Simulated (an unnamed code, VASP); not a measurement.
Two plane-wave programs on La2Ta

```
La Ta
1.0
     5.35625    0.00000    0.00000
    -2.67812    4.63865    0.00000
     0.00000    0.00000    3.39790
La Ta
2 1
Cartesian
  0.0000 0.0000 1.6990
  0.0000 3.0924 0.0000
  2.6781 1.5462 1.6990
```

Change from the starting cell: species swapped into the In2Bi type (P-6m2, No. 187).

Alike in both runs: functional PBE; k mesh 12 × 12 × 10; occupations gaussian, width 0.1 eV; no spin polarisation.

The unnamed code relaxed the structure, and its values are those at the end. VASP's run is a single point on that final structure, the one shown.

```csv
,VASP,unnamed code
version,VASP 6.6.1,unnamed code
potentials or method,"VASP PAW PBE potentials, release 64 (La, Ta_pv)","scalar-relativistic, plane waves, PAW"
plane-wave cutoff (eV),520,420
valence electrons in the cell,33,35
```

|  | VASP | unnamed code | unnamed code less VASP |
| --- | --- | --- | --- |
| gap on the k mesh at the Fermi level (eV) | none | none | - |
| pressure (GPa) | 0.0 | 0.0 | -0.07 |

A gap of «none» marks a metal or a gap that the smearing closes. VASP's potentials hold 33 valence electrons a cell and the unnamed code's 35, so a difference there can come from the potentials and not from the codes.

Spin-orbit coupling is off throughout.

Time and hardware:

|  | unnamed code | VASP |
| --- | --- | --- |
| wall time | 108 s | not given |
| run on | 1 thread | 1 core |
| processor | Arm Neoverse V1 | Intel Xeon Platinum 8488C (Sapphire Rapids) |
| launch command | `dft run input.yaml --threads 1 --pin off --max-ram 2560MiB --backend cpu --events-out ev --progress --plain --runs-dir out` | `mpirun -np 1 vasp_std > vasp.out` |

Each time is that of a single run on a host shared with other jobs, which can slow it. The unnamed code's time covers its whole relaxation, of 4 steps. The unnamed code was a development build. These times show the scale of the cost.
